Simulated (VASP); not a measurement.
# BeTe (F-43m) in VASP: single point with PBEsol

Aim: the single point of BeTe with PBEsol.

All numbers are computed with VASP 6.6.1; they aren't measurements. Logs are shortened: lines on timing, memory, paths and dates and some standing lists are left out, and cuts for length are marked.

## (1) The cell of the first run

It takes space group F-43m (No. 216, cubic). Conventional cell: a = 5.606 Å, b = 5.606 Å, c = 5.606 Å, α = 90.00°, β = 90.00°, γ = 90.00°. Within 3.2 Å of Be (site symmetry -43m) lie 4 Te at 2.43 Å. Te (site symmetry -43m) has 4 Be at 2.43 Å within 3.2 Å.

## (2) Single point, PBEsol

Contents of INCAR:

```
PREC = Accurate
ENCUT = 520
EDIFF = 1E-7
ISMEAR = 0
SIGMA = 0.05
LREAL = F
LASPH = T
NELM = 80
ALGO = Normal
ISIF = 2
LWAVE = F
LCHARG = F
GGA = PS
NBANDS = 21
```

Contents of KPOINTS:

```
regular mesh
0
Gamma
  12 12 4
```

Contents of POSCAR:

```
BeTe
1.0
    3.9638472535      0.0000000000      0.0000000000
   -1.9819236268      3.4327924183      0.0000000000
    0.0000000000      0.0000000000      9.7094031895
Be Te
3 3
Direct
    0.0000000000      0.0000000000      0.0000000000
    0.3333333333      0.6666666667      0.3333333333
    0.6666666667      0.3333333333      0.6666666667
    0.6666666667      0.3333333333      0.4166666667
    0.3333333333      0.6666666667      0.0833333333
    1.0000000000      0.0000000000      0.7500000000
```

Potentials or basis: VASP PAW PBE potentials, release 64 (Be, Te).

Run with:

```sh
cat potpaw_PBE.64/Be/POTCAR potpaw_PBE.64/Te/POTCAR > POTCAR
mpirun -np 1 vasp_std > vasp.out
```

OUTCAR:

```text
PREC = Accurate
   ENCUT = 520
   EDIFF = 1E-7
   ISMEAR = 0
   LREAL = F
   LASPH = T
   NELM = 80
   ISIF = 2
   GGA = PS

 ion  position               nearest neighbor table
   1  0.000  0.000  0.000-   5 2.43   5 2.43   6 2.43   5 2.43
   2  0.333  0.667  0.333-   4 2.43   5 2.43   4 2.43   4 2.43
   3  0.667  0.333  0.667-   6 2.43   6 2.43   4 2.43   6 2.43
   4  0.667  0.333  0.417-   2 2.43   3 2.43   2 2.43   2 2.43
   5  0.333  0.667  0.083-   1 2.43   1 2.43   2 2.43   1 2.43
   6  0.000  0.000  0.750-   3 2.43   3 2.43   1 2.43   3 2.43

  LATTYP: Found a hexagonal cell.
 ALAT       =     3.9638472535
 C/A-ratio  =     2.4494897428

  Lattice vectors:

 A1 = (   3.9638472535,   0.0000000000,   0.0000000000)
 A2 = (  -1.9819236268,   3.4327924183,   0.0000000000)
 A3 = (   0.0000000000,   0.0000000000,   9.7094031895)

Analysis of symmetry for initial positions (statically):
=====================================================================
 Subroutine PRICEL returns following result:

  LATTYP: Found a face centered cubic cell.
 ALAT       =     5.6057265446

  Lattice vectors:

 A1 = (   1.9819236266,  -1.1442641393,   3.2364677295)
 A2 = (  -0.0000000002,   2.2885282790,   3.2364677295)
 A3 = (  -1.9819236263,  -1.1442641397,   3.2364677305)

   3 primitive cells build up your supercell.

 Routine SETGRP: Setting up the symmetry group for a
 hexagonal supercell.

 Subroutine GETGRP returns: Found  6 space group operations
 (whereof  6 operations were pure point group operations)
 out of a pool of 24 trial point group operations.

The static configuration has the point symmetry C_3v.

Analysis of symmetry for dynamics (positions and initial velocities):
=====================================================================
 Subroutine PRICEL returns following result:

  LATTYP: Found a face centered cubic cell.
 ALAT       =     5.6057265446

  Lattice vectors:

 A1 = (   1.9819236266,  -1.1442641393,   3.2364677295)
 A2 = (  -0.0000000002,   2.2885282790,   3.2364677295)
 A3 = (  -1.9819236263,  -1.1442641397,   3.2364677305)

   3 primitive cells build up your supercell.

 Routine SETGRP: Setting up the symmetry group for a
 hexagonal supercell.

[... 102 lines left out ...]
   ENCUT  =  520.0 eV  38.22 Ry    6.18 a.u.   7.37  7.37 18.05*2*pi/ulx,y,z
   NELM   =     80;   NELMIN=  2; NELMDL= -5     # of ELM steps
   EDIFF  = 0.1E-06   stopping-criterion for ELM
   LREAL  =      F    real-space projection
   EDIFFG = 0.1E-05   stopping-criterion for IOM
   NSW    =      0    number of steps for IOM
   IBRION =     -1    ionic relax: 0-MD 1-quasi-New 2-CG
   NFREE  =      0    steps in history (QN), initial steepest desc. (CG)
   ISIF   =      2    stress and relaxation
   ISYM   =      2    0-nonsym 1-usesym 2-fastsym
   POTIM  = 0.5000    time-step for ionic-motion
   TEBEG  =    0.0;   TEEND  =   0.0 temperature during run
   PSTRESS=    0.0 pullay stress
   NELECT =      24.0000    total number of electrons
   NUPDOWN=      -1.0000    fix difference up-down
   EMIN   =  10.00;   EMAX   =-10.00  energy-range for DOS
   EFERMI =   0.00;   METHOD = LEGACY
   ISMEAR =     0;   SIGMA  =   0.05  broadening in eV -4-tet -1-fermi 0-gaus
   EFERMI_NEDOS =   21; number of points for ismear=-14 and -15
   IALGO  =     38    algorithm
   IMIX   =      4    mixing-type and parameters
     AMIX     =   0.40;   BMIX     =  1.00
     AMIX_MAG =   1.60;   BMIX_MAG =  1.00
  volume/ion in A,a.u.               =      22.02       148.59
  Fermi-wavevector in a.u.,A,eV,Ry     =   0.927170  1.752098 11.696181  0.859645
  Thomas-Fermi vector in A             =   2.053211
   LORBIT       =      0    0 simple, 1 ext, 2 COOP (PROOUT), +10 PAW based schemes
   GGA     = PS    functional components
   LHFCALC =     F    Hartree Fock is set to
   AEXX    =    0.0000 exact exchange contribution
   IVDW    =     0    specifies the selected vdW correction
   LEPSILON=     F    determine dielectric tensor
   LRPA    =     F    only Hartree local field effects (RPA)
 non-spin polarized calculation
 Gauss-broadening in eV      SIGMA  =   0.05
  energy-cutoff  :      520.00
  volume of cell :      132.12
 maximum number of plane-waves:      3595
 NGX is ok and might be reduce to    30
   NGX = 15   NGY = 15   NGZ = 37

 number of electron      24.0000002 magnetization

 Free energy of the ion-electron system (eV)
  ---------------------------------------------------
  ext. energy  EPLUGINS =         0.00000000
  ---------------------------------------------------
  free energy    TOTEN  =       -24.64978360 eV

  energy without entropy =      -24.64978360  energy(sigma->0) =      -24.64978360

 E-fermi :   5.3648     XC(G=0):  -9.2570

 val. band max:        5.1607774356   @ k =   0.0000   0.0000   0.0000
 cond. band min:       6.9801566160   @ k =   0.5000   0.0000   0.0000
 fundamental gap:      1.8193791804
 Fermi energy:         5.3648060874

 k-point     1 :       0.0000    0.0000    0.0000
  band No.  band energies     occupation
      1      -7.2651      2.00000
      2      -6.3351      2.00000
      3      -6.3351      2.00000
      4       0.6086      2.00000
      5       0.6086      2.00000
      6       4.2192      2.00000
[... 565 lines left out ...]
     20      10.4564      0.00000
     21      10.7985      0.00000

 [... further k-points ...]

------------------------ aborting loop because EDIFF is reached ----------------------------------------

  FORCE on cell =-STRESS in cart. coord.  units (eV):
  Direction    XX          YY          ZZ          XY          YZ          ZX
  --------------------------------------------------------------------------------------
  -------------------------------------------------------------------------------------
  Total        0.1750756      0.1750756      0.1738982     -0.0000000      0.0000000      0.0000000
  in kB        2.1231429      2.1231429      2.1088641     -0.0000000      0.0000000      0.0000000
  external PRESSURE =       2.1183833 kB  Pullay stress =       0.0000000 kB

 VOLUME and BASIS-vectors are now :
 -----------------------------------------------------------------------------
  energy-cutoff  :      520.00
  volume of cell :      132.12
      direct lattice vectors                 reciprocal lattice vectors
     3.963847254  0.000000000  0.000000000     0.252280155  0.145654015  0.000000000
    -1.981923627  3.432792418  0.000000000     0.000000000  0.291308031  0.000000000
     0.000000000  0.000000000  9.709403189     0.000000000  0.000000000  0.102992942

 POSITION                                       TOTAL-FORCE (eV/Angst)
 -----------------------------------------------------------------------------------
      0.00000      0.00000      0.00000        -0.000000      0.000000     -0.000016
     -0.00000      2.28853      3.23647        -0.000000      0.000000     -0.000016
      1.98192      1.14426      6.47294        -0.000000      0.000000     -0.000016
      1.98192      1.14426      4.04558         0.000000      0.000000      0.000016
     -0.00000      2.28853      0.80912        -0.000000     -0.000000      0.000016
      0.00000      0.00000      7.28205         0.000000     -0.000000      0.000016
 -----------------------------------------------------------------------------------
    total drift:                                0.000000     -0.000000      0.000020

  FREE ENERGIE OF THE ION-ELECTRON SYSTEM (eV)
  ---------------------------------------------------
  free  energy   TOTEN  =       -24.6497836038 eV

  energy  without entropy=      -24.6497836037  energy(sigma->0) =      -24.64978360
```

stdout:

```text
POSCAR found type information on POSCAR BeTe
 POSCAR found :  2 types and       6 ions
 scaLAPACK will be used
 -----------------------------------------------------------------------------
|                                                                             |
|                                                                             |
|     You enforced a specific xc type in the INCAR file but a different       |
|     I HOPE YOU KNOW WHAT YOU ARE DOING!                                     |
|                                                                             |
 -----------------------------------------------------------------------------

 LDA part: xc-table for (Slater+PW92), standard interpolation
 POSCAR, INCAR and KPOINTS ok, starting setup
 FFT: planning ... GRIDC
 FFT: planning ... GRID_SOFT
 FFT: planning ... GRID
 WAVECAR not read
 entering main loop
```

It took 86 s on 1 thread of AMD EPYC 9R45 (Zen 5), shared host; peak memory 0.31 GiB.

What came out:

```
Free energy            : -24.6498 eV
Pressure               : 0.2 GPa
Band gap on the k mesh : 1.82 eV
```

Caveat: the PAW data sets were made with another functional, which shifts forces and pressure a little; spin-orbit coupling is left out, which moves the levels of the heavy elements. A hybrid or GW would open this gap; PBEsol tends to underestimate it.
